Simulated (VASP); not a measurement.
# Si2As3: single point with PBE

Si2As3:

```
Si As
1.0
     7.06830    0.00000    0.00000
     0.00000    7.06830    0.00000
     0.00000    0.00000    3.53155
Si As
4 6
Direct
  0.14741 0.35259 0.00000
  0.85259 0.64741 0.00000
  0.35259 0.85259 0.00000
  0.64741 0.14741 0.00000
  0.00000 0.00000 0.00000
  0.50000 0.50000 0.00000
  0.65392 0.84608 0.50000
  0.84608 0.34608 0.50000
  0.15392 0.65392 0.50000
  0.34608 0.15392 0.50000
```

- Program: VASP 6.6.1
- Task: single point
- Functional: PBE
- Potentials or basis: VASP PAW PBE potentials, release 64 (Si, As)
- Cutoff: 500 eV
- k mesh: 3 × 3 × 4
- Occupations: gaussian, width 0.2 eV
- Spin: no spin polarisation
- Dipole correction: no
- Further INCAR settings: ALGO = Normal; EDIFF = 1e-06; NBANDS = 34

The pressure is 0.3 GPa, the largest force is 0.056 eV/Å and the band gap on the k mesh is zero (bands 23 and 24 overlap by 1.84 eV).

Forces on the atoms (eV/Å):
```
Si   0.040 -0.040  0.000
Si  -0.040  0.040  0.000
Si  -0.040 -0.040  0.000
Si   0.040  0.040  0.000
As   0.000  0.000  0.000
As   0.000  0.000  0.000
As   0.014 -0.014  0.000
As  -0.014 -0.014  0.000
As   0.014  0.014  0.000
As  -0.014  0.014  0.000
```

Stress tensor (GPa, compression positive):
```
 0.49  0.00  0.00
 0.00  0.49  0.00
 0.00  0.00 -0.15
```

Levels at points of the mesh, in eV from the Fermi level:
```csv
k point,band 19,band 20,band 21,band 22,band 23,band 24,band 25,band 26,band 27,band 28
"(0.00, 0.00, 0.00)",-0.85,-0.66,-0.66,-0.32,-0.32,0.39,0.60,1.11,1.59,1.82
"(0.00, 0.00, 0.50)",-0.65,-0.62,-0.29,-0.29,0.13,0.58,0.58,0.74,1.40,1.40
```

Wall time 79 s on 1 thread of Intel Xeon 8481C (shared host), peak memory 0.27 GiB.

Caveat: the k points lie up to 0.44 Å⁻¹ apart, too coarse for converged energies and pressures of a metal.
